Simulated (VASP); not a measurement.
# Sn (I4_1/amd) in VASP: further runs

Sn is run at these levels: LDA; tasks: single point.

All numbers are computed with VASP 6.6.1; they aren't measurements. Logs are shortened: lines on timing, memory, paths and dates and some standing lists are left out, and cuts for length are marked.

## 1. The cell of the first run

It takes space group I4_1/amd (No. 141, tetragonal). Conventional cell: a = 5.789 Å, b = 5.789 Å, c = 3.123 Å, α = 90.00°, β = 90.00°, γ = 90.00°. Sn (site symmetry -4m2) has 10 Sn at 3.00 to 3.72 Å within 3.9 Å.

## 2. Single point, LDA

File INCAR:

```
SYSTEM = Sn
  ALGO = Fast
  EDIFF = 1E-6
  ENCUT = 520
  GGA = CA
  ISIF = 2
  ISMEAR = 0
  ISYM = 0
  LASPH = .TRUE.
  LCHARG = .FALSE.
  LREAL = .FALSE.
  LWAVE = .FALSE.
  NBANDS = 21
  NELM = 60
  PREC = Accurate
  SIGMA = 0.1
```

File KPOINTS:

```
k-points
0
G
  11 6 12
  0 0 0
```

File POSCAR:

```
Sn
1.0
    3.1228666274      0.0000000000      0.0000000000
    0.0000000000      5.7886545787      0.0000000000
    1.5614333137     -2.8943272893      2.8943272893
Sn
2
Direct
    0.0000000000      0.0000000000      0.0000000000
    0.7500000000      0.5000000000      0.0000000000
```

Potentials or basis: VASP PAW LDA potentials, release 64 (Sn_d).

Run with:

```
cat potpaw_LDA.64/Sn_d/POTCAR > POTCAR
mpirun -np 1 vasp_std > vasp.out
```

OUTCAR:

```text
SYSTEM = Sn
   EDIFF = 1E-6
   ENCUT = 520
   GGA = CA
   ISIF = 2
   ISMEAR = 0
   ISYM = 0
   LASPH = .TRUE.
   LREAL = .FALSE.
   NELM = 60
   PREC = Accurate

 ion  position               nearest neighbor table
   1  0.000  0.000  0.000-   2 3.00   2 3.00   2 3.00   2 3.00   2 3.72   2 3.72   2 3.72   2 3.72

   2  0.750  0.500  0.000-   1 3.00   1 3.00   1 3.00   1 3.00   1 3.72   1 3.72   1 3.72   1 3.72

IMPORTANT INFORMATION: All symmetrisations will be switched off!
NOSYMM: (Re-)initialisation of all symmetry stuff for point group C_1.

----------------------------------------------------------------------------------------

                                     Primitive cell

  volume of cell :      52.3213

  direct lattice vectors                    reciprocal lattice vectors
     3.122866627  0.000000000  0.000000000     0.320218607  0.000000000 -0.172751714
     0.000000000  5.788654579  0.000000000     0.000000000  0.172751714  0.172751714
     1.561433314 -2.894327289  2.894327289     0.000000000  0.000000000  0.345503428

  length of vectors
     3.122866627  5.788654579  4.380905718     0.363844899  0.244307817  0.345503428

  position of ions in fractional coordinates (direct lattice)
     0.000000000  0.000000000  0.000000000
     0.750000000  0.500000000  0.000000000

  ion indices of the primitive-cell ions
   primitive index   ion index
                 1           1
                 2           2

----------------------------------------------------------------------------------------

 KPOINTS: k-points

Automatic generation of k-mesh.
 Grid dimensions read from file:
 generate k-points for:   11    6   12

 Generating k-lattice:

  Cartesian coordinates                     Fractional coordinates (reciprocal lattice)
     0.029110782  0.000000000 -0.015704701     0.090909091  0.000000000  0.000000000
     0.000000000  0.028791952  0.028791952     0.000000000  0.166666667  0.000000000
     0.000000000  0.000000000  0.028791952     0.000000000  0.000000000  0.083333333

  Length of vectors
     0.033076809  0.040717969  0.028791952

  Shift w.r.t. Gamma in fractional coordinates (k-lattice)
     0.000000000  0.000000000  0.000000000

 -----------------------------------------------------------------------------
|                                                                             |
|           W    W    AA    RRRRR   N    N  II  N    N   GGGG   !!!           |
|           W    W   A  A   R    R  NN   N  II  NN   N  G    G  !!!           |
|           W    W  A    A  R    R  N N  N  II  N N  N  G       !!!           |
|           W WW W  AAAAAA  RRRRR   N  N N  II  N  N N  G  GGG   !            |
|           WW  WW  A    A  R   R   N   NN  II  N   NN  G    G                |
|           W    W  A    A  R    R  N    N  II  N    N   GGGG   !!!           |
|                                                                             |
|     Your reciprocal lattice and k-lattice belong to different lattice       |
|     classes:                                                                |
|                                                                             |
|        The reciprocal lattice is body-centered tetragonal,                  |
|        whereas your k-lattice is simple monoclinic.                         |
|                                                                             |
|     Results are often still useful ...                                      |
|                                                                             |
 -----------------------------------------------------------------------------

 WARNING: IBZKPT: internal override: KBLOWUP is changed to .FALSE.
      ... skipping the blow-up phase ...

 Subroutine IBZKPT returns following result:
 ===========================================

 Found    398 irreducible k-points:

 Following reciprocal coordinates:
            Coordinates               Weight
  0.000000  0.000000  0.000000      1.000000
  0.090909  0.000000  0.000000      2.000000
  0.181818  0.000000  0.000000      2.000000
  0.272727  0.000000  0.000000      2.000000
  0.363636  0.000000  0.000000      2.000000
  0.454545  0.000000  0.000000      2.000000
[... 16 lines left out ...]
  0.454545  0.333333  0.000000      2.000000
 -0.454545  0.333333 -0.000000      2.000000
 [... further k-points ...]
   k-points           NKPTS =    398   k-points in BZ     NKDIM =    398   number of bands    NBANDS=     21
   number of dos      NEDOS =    301   number of ions     NIONS =      2
   total plane-waves  NPLWV =  41472
   dimension x,y,z NGX =    24 NGY =   48 NGZ =   36
   dimension x,y,z NGXF=    48 NGYF=   96 NGZF=   72
   ions per type =               2
   NGX,Y,Z   is equivalent  to a cutoff of  12.78, 13.79, 13.66 a.u.
   NGXF,Y,Z  is equivalent  to a cutoff of  25.55, 27.57, 27.32 a.u.
 SYSTEM =  Sn
   PREC   = accura    normal or accurate (medium, high low for compatibility)
   ISTART =      0    job   : 0-new  1-cont  2-samecut
   ICHARG =      2    charge: 1-file 2-atom 10-const
   ISPIN  =      1    spin polarized calculation?
   LNONCOLLINEAR =      F non collinear calculations
   LSORBIT =      F    spin-orbit coupling
   LASPH  =      T    aspherical Exc in radial PAW
   ENCUT  =  520.0 eV  38.22 Ry    6.18 a.u.   5.81 10.76  8.15*2*pi/ulx,y,z
   NELM   =     60;   NELMIN=  2; NELMDL= -5     # of ELM steps
   EDIFF  = 0.1E-05   stopping-criterion for ELM
   LREAL  =      F    real-space projection
   EDIFFG = 0.1E-04   stopping-criterion for IOM
   NSW    =      0    number of steps for IOM
   IBRION =     -1    ionic relax: 0-MD 1-quasi-New 2-CG
   NFREE  =      0    steps in history (QN), initial steepest desc. (CG)
   ISIF   =      2    stress and relaxation
   ISYM   =      0    0-nonsym 1-usesym 2-fastsym
   POTIM  = 0.5000    time-step for ionic-motion
   TEBEG  =    0.0;   TEEND  =   0.0 temperature during run
   PSTRESS=    0.0 pullay stress
   NELECT =      28.0000    total number of electrons
   NUPDOWN=      -1.0000    fix difference up-down
   EMIN   =  10.00;   EMAX   =-10.00  energy-range for DOS
   EFERMI =   0.00;   METHOD = LEGACY
   ISMEAR =     0;   SIGMA  =   0.10  broadening in eV -4-tet -1-fermi 0-gaus
   EFERMI_NEDOS =   21; number of points for ismear=-14 and -15
   IALGO  =     68    algorithm
   IMIX   =      4    mixing-type and parameters
     AMIX     =   0.40;   BMIX     =  1.00
     AMIX_MAG =   1.60;   BMIX_MAG =  1.00
  volume/ion in A,a.u.               =      26.16       176.54
  Fermi-wavevector in a.u.,A,eV,Ry     =   1.329131  2.511694 24.035922  1.766590
  Thomas-Fermi vector in A             =   2.458317
   LORBIT       =      0    0 simple, 1 ext, 2 COOP (PROOUT), +10 PAW based schemes
   GGA     = CA    functional components
   LHFCALC =     F    Hartree Fock is set to
   AEXX    =    0.0000 exact exchange contribution
   IVDW    =     0    specifies the selected vdW correction
   LEPSILON=     F    determine dielectric tensor
   LRPA    =     F    only Hartree local field effects (RPA)
 non-spin polarized calculation
 RMM-DIIS sequential band-by-band and
 Gauss-broadening in eV      SIGMA  =   0.10
  energy-cutoff  :      520.00
  volume of cell :       52.32
 maximum number of plane-waves:      1423
   NGX = 11   NGY = 21   NGZ = 17

 number of electron      28.0000004 magnetization

 Free energy of the ion-electron system (eV)
  ---------------------------------------------------
  ext. energy  EPLUGINS =         0.00000000
  ---------------------------------------------------
  free energy    TOTEN  =        -8.97673199 eV

  energy without entropy =       -8.97099959  energy(sigma->0) =       -8.97386579

 E-fermi :   8.1778     XC(G=0): -10.7200

 val. band max:        8.1756476816   @ k =   0.0909   0.0000   0.1667
 cond. band min:       8.1845587629   @ k =   0.0000   0.5000   0.3333
 fundamental gap:      0.0089110813
 Fermi energy:         8.1777818637

 k-point     1 :       0.0000    0.0000    0.0000
  band No.  band energies     occupation
      1     -13.4462      2.00000
      2     -13.3566      2.00000
      3     -13.3071      2.00000
      4     -13.2977      2.00000
      5     -13.1149      2.00000
      6     -13.1138      2.00000
[... 13 lines left out ...]
     20      18.1872      0.00000
     21      18.9046      0.00000

 k-point     2 :       0.0909    0.0000    0.0000
  band No.  band energies     occupation
      1     -13.4403      2.00000
      2     -13.3368      2.00000
      3     -13.3002      2.00000
      4     -13.2743      2.00000
      5     -13.1294      2.00000
      6     -13.1262      2.00000
[... 13 lines left out ...]
     20      17.6825      0.00000
     21      17.7355      0.00000

 k-point     3 :       0.1818    0.0000    0.0000
  band No.  band energies     occupation
      1     -13.4229      2.00000
      2     -13.2875      2.00000
      3     -13.2817      2.00000
      4     -13.2228      2.00000
      5     -13.1595      2.00000
      6     -13.1367      2.00000
[... 13 lines left out ...]
     20      16.2954      0.00000
     21      16.6922      0.00000

 k-point     4 :       0.2727    0.0000    0.0000
  band No.  band energies     occupation
      1     -13.3990      2.00000
      2     -13.2593      2.00000
      3     -13.2448      2.00000
      4     -13.2073      2.00000
      5     -13.1907      2.00000
      6     -13.1408      2.00000
[... 13 lines left out ...]
     20      15.3432      0.00000
     21      17.0973      0.00000

 k-point     5 :       0.3636    0.0000    0.0000
  band No.  band energies     occupation
      1     -13.3775      2.00000
      2     -13.2540      2.00000
      3     -13.2443      2.00000
      4     -13.2250      2.00000
      5     -13.1988      2.00000
      6     -13.1620      2.00000
[... 13 lines left out ...]
     20      15.3408      0.00000
     21      18.1404      0.00000

 k-point     6 :       0.4545    0.0000    0.0000
  band No.  band energies     occupation
      1     -13.3630      2.00000
      2     -13.2745      2.00000
      3     -13.2643      2.00000
      4     -13.2180      2.00000
      5     -13.1864      2.00000
      6     -13.1751      2.00000
[... 13 lines left out ...]
     20      17.3097      0.00000
     21      18.4626      0.00000

 k-point     7 :       0.0000    0.1667    0.0000
  band No.  band energies     occupation
      1     -13.4205      2.00000
      2     -13.3601      2.00000
      3     -13.3114      2.00000
      4     -13.2856      2.00000
      5     -13.1273      2.00000
      6     -13.1029      2.00000
[... 13 lines left out ...]
     20      18.7402      0.00000
     21      18.9599      0.00000
[... 291 lines left out ...]
      1     -13.3858      2.00000
      2     -13.2970      2.00000
      3     -13.2593      2.00000
      4     -13.2475      2.00000
      5     -13.1604      2.00000
      6     -13.1323      2.00000
[... 13 lines left out ...]
     20      16.6770      0.00000
     21      17.6060      0.00000

 k-point    21 :       0.2727    0.3333    0.0000
  band No.  band energies     occupation
      1     -13.3874      2.00000
      2     -13.2527      2.00000
      3     -13.2480      2.00000
      4     -13.2251      2.00000
      5     -13.1828      2.00000
      6     -13.1445      2.00000
[... 13 lines left out ...]
     20      15.7675      0.00000
     21      16.9553      0.00000

 k-point    22 :       0.3636    0.3333    0.0000
  band No.  band energies     occupation
      1     -13.3820      2.00000
      2     -13.2544      2.00000
      3     -13.2391      2.00000
      4     -13.2238      2.00000
      5     -13.2006      2.00000
      6     -13.1613      2.00000
[... 13 lines left out ...]
     20      15.0774      0.00000
     21      17.9641      0.00000

 k-point    23 :       0.4545    0.3333    0.0000
  band No.  band energies     occupation
      1     -13.3761      2.00000
      2     -13.2698      2.00000
      3     -13.2446      2.00000
      4     -13.2207      2.00000
      5     -13.1837      2.00000
      6     -13.1805      2.00000
[... 13 lines left out ...]
     20      16.3984      0.00000
     21      17.9839      0.00000

 k-point    24 :      -0.4545    0.3333   -0.0000
  band No.  band energies     occupation
      1     -13.3674      2.00000
      2     -13.2807      2.00000
      3     -13.2432      2.00000
      4     -13.2046      2.00000
      5     -13.2016      2.00000
      6     -13.1470      2.00000
[... 13 lines left out ...]
     20      17.3204      0.00000
     21      17.5712      0.00000

 [... further k-points ...]

------------------------ aborting loop because EDIFF is reached ----------------------------------------

  FORCE on cell =-STRESS in cart. coord.  units (eV):
  Direction    XX          YY          ZZ          XY          YZ          ZX
  --------------------------------------------------------------------------------------
  -------------------------------------------------------------------------------------
  Total       -0.0259359     -0.0002733      0.1046847     -0.0001022      0.0001627      0.0301132
  in kB       -0.7942062     -0.0083681      3.2056438     -0.0031296      0.0049825      0.9221216
  external PRESSURE =       0.8010232 kB  Pullay stress =       0.0000000 kB

 VOLUME and BASIS-vectors are now :
 -----------------------------------------------------------------------------
  energy-cutoff  :      520.00
  volume of cell :       52.32
      direct lattice vectors                 reciprocal lattice vectors
     3.122866627  0.000000000  0.000000000     0.320218607  0.000000000 -0.172751714
     0.000000000  5.788654579  0.000000000     0.000000000  0.172751714  0.172751714
     1.561433314 -2.894327289  2.894327289     0.000000000  0.000000000  0.345503428

 POSITION                                       TOTAL-FORCE (eV/Angst)
 -----------------------------------------------------------------------------------
      0.00000      0.00000      0.00000        -0.007927      0.000000     -0.000573
      2.34215      2.89433      0.00000         0.007927     -0.000000      0.000573
 -----------------------------------------------------------------------------------
    total drift:                                0.000008     -0.000012      0.000004

  FREE ENERGIE OF THE ION-ELECTRON SYSTEM (eV)
  ---------------------------------------------------
  free  energy   TOTEN  =        -8.9767319939 eV

  energy  without entropy=       -8.9709995929  energy(sigma->0) =       -8.97386579
```

It took 4.4 min on 1 thread of AMD EPYC 9R45 (Zen 5), shared host; peak memory 0.4 GiB.

Results:

| Property | Result |
| --- | --- |
| Free energy | -8.9767 eV |
| Pressure | 0.1 GPa |
| Largest force | 0.008 eV/Å |
| Band gap on the k mesh | zero (bands 14 and 15 overlap by 4.22 eV) |

Forces in eV/Å, atoms in the order of the input:
```
Sn  -0.008  0.000 -0.001
Sn   0.008  0.000  0.001
```

Caveat: spin-orbit coupling is left out, which moves the levels of the heavy elements.

[end of part 1 of 2]
